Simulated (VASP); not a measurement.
Set up this calculation in VASP 6.6.1, as the native input.

| Property | Result |
| --- | --- |
| Task | relaxation of cell and atoms |
| Functional | r2SCAN |
| Potentials or basis | VASP PAW PBE potentials, release 64 (Li_sv) |
| Cutoff | 600 eV |
| k mesh | 11 × 11 × 11 |
| Occupations | fermi-dirac, width 0.1 eV |
| Spin | no spin polarisation |
| Dipole correction | no |
| Further INCAR settings | ALGO = Normal; EDIFF = 1e-07; IBRION = 2; EDIFFG = -0.01; NSW = 80; ISIF = 3 |

The system is Li.

```
Li
1.0
     2.85771    0.00000    0.00000
     0.00000    2.85771    0.00000
     0.00000    0.00000    2.85771
Li
1
Direct
  0.00000 0.00000 0.00000
```

This isn't the form of Li at room conditions, which is bcc.

The input as run:

POSCAR

```
Li
1.0
    2.8577117226      0.0000000000      0.0000000000
    0.0000000000      2.8577117226      0.0000000000
    0.0000000000      0.0000000000      2.8577117226
Li
1
Direct
    0.0000000000      0.0000000000      0.0000000000
```

INCAR.step1

```
SYSTEM = Li
PREC     = Accurate       ! precision mode
ENCUT    = 600            ! plane-wave cutoff, eV
ISMEAR   = -1             ! smearing method
SIGMA    = 0.1            ! smearing width, eV
LREAL    = .FALSE.        ! projectors in reciprocal space
LASPH    = .TRUE.         ! aspherical terms in the spheres
NELM     = 80             ! most SCF steps
GGA      = PE             ! functional
ALGO     = Normal         ! electronic algorithm
EDIFF    = 1E-4           ! SCF threshold, eV
LWAVE    = .TRUE.         ! write WAVECAR
LCHARG   = .FALSE.        ! write CHGCAR
```

INCAR.step2

```
SYSTEM = Li
PREC     = Accurate       ! precision mode
ENCUT    = 600            ! plane-wave cutoff, eV
EDIFF    = 1E-7           ! SCF threshold, eV
ISMEAR   = -1             ! smearing method
SIGMA    = 0.1            ! smearing width, eV
LREAL    = .FALSE.        ! projectors in reciprocal space
LASPH    = .TRUE.         ! aspherical terms in the spheres
NELM     = 80             ! most SCF steps
ALGO     = Normal         ! electronic algorithm
ISIF     = 3              ! what is computed and relaxed
LWAVE    = .FALSE.        ! write WAVECAR
LCHARG   = .FALSE.        ! write CHGCAR
METAGGA  = R2SCAN         ! meta-GGA
LMIXTAU  = .TRUE.       
IBRION   = 2              ! ionic algorithm
NSW      = 80             ! ionic steps
EDIFFG   = -0.01          ! ionic threshold
ISTART   = 1
```

KPOINTS

```
regular mesh
0
G
  11 11 11
  0 0 0
```

Potentials or basis: VASP PAW PBE potentials, release 64 (Li_sv).

The run is started by

```console
$ cat potpaw_PBE.64/Li_sv/POTCAR > POTCAR
$ cp INCAR.step1 INCAR
$ mpirun -np 1 vasp_std > vasp.out
$ cp INCAR.step2 INCAR
$ mpirun -np 1 vasp_std > vasp.out
```

Results of the run:

```
Relaxed volume                        : 20.28 Å³/atom
Relaxed cell                          : a = 2.727 Å, b = 2.727 Å, c = 2.727 Å, α = 90.00°, β = 90.00°, γ = 90.00°
Space group after relaxing (to 0.1 Å) : Pm-3m (No. 221)
Energy gained by relaxing             : 10.2 meV/atom
Ionic steps                           : 7
Pressure after relaxing               : 0.0 GPa
Band gap on the k mesh                : zero (an odd number of electrons rules out a gap without spin polarisation)
```

Caveat: the cutoff is under 1.25 times the usual one of these potentials, so pressure, stress and relaxed cells hold a basis-set (Pulay) error; the PAW data sets were made with another functional, which shifts forces and pressure a little.

It took 4 min on 1 thread of Intel(R) Xeon(R) Processor (Emerald Rapids), on a shared host, peak memory 0.13 GiB.
